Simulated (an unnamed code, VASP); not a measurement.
# One calculation of Si, two programs

```
Si
1.0
     0.00000   -2.70080   -2.70080
     0.00000    2.70080   -2.70080
     5.40160    0.00000    0.00000
Si
4
Direct
  0.50499 0.49843 0.00000
  0.99501 0.00157 0.50000
  0.99501 0.49843 0.25000
  0.50499 0.00157 0.75000
```

Change from the starting cell: mode 4 frozen in at +0.000 Å and mode 9 at -0.020 Å (largest displacements).

Alike in both runs: task single point; functional LDA; k mesh 10 × 10 × 6; occupations gaussian, width 0.05 eV; no spin polarisation.

|  | VASP | unnamed code |
| --- | --- | --- |
| version | VASP 6.6.1 | unnamed code |
| potentials or method | VASP PAW LDA potentials, release 64 (Si), cutoff 520 eV | scalar-relativistic, plane waves, PAW |
| valence electrons in the cell | 16 | 16 |

|  | VASP | unnamed code | unnamed code less VASP |
| --- | --- | --- | --- |
| gap on the k mesh at the Fermi level (eV) | 0.43 | 0.44 | +0.003 |
| least direct gap on the mesh (eV) | 0.56 | 0.56 | +0.004 |
| pressure (GPa) | 0.2 | 0.1 | -0.06 |
| traceless stress, the component that is largest in VASP (GPa) | 0.05 | 0.05 | 0.000 |
| rms of the force components (eV/Å) | 0.254 | 0.254 | -0.0003 |

LDA's correlation is that of Perdew and Zunger in VASP and of Perdew and Wang (1992) in the unnamed code. Atom by atom the forces differ by 0.000 eV/Å (rms over components).

How long it took:

- unnamed code: 31 s of wall time on 1 thread of an Arm Neoverse N1, started by `dft run input.yaml --threads 1 --pin off --max-ram 2048MiB --backend cpu --events-out ev --progress --plain --runs-dir out`.

Each time is that of a single run on a host shared with other jobs, which can slow it. A time includes anything else that the run computed. The unnamed code was a development build.
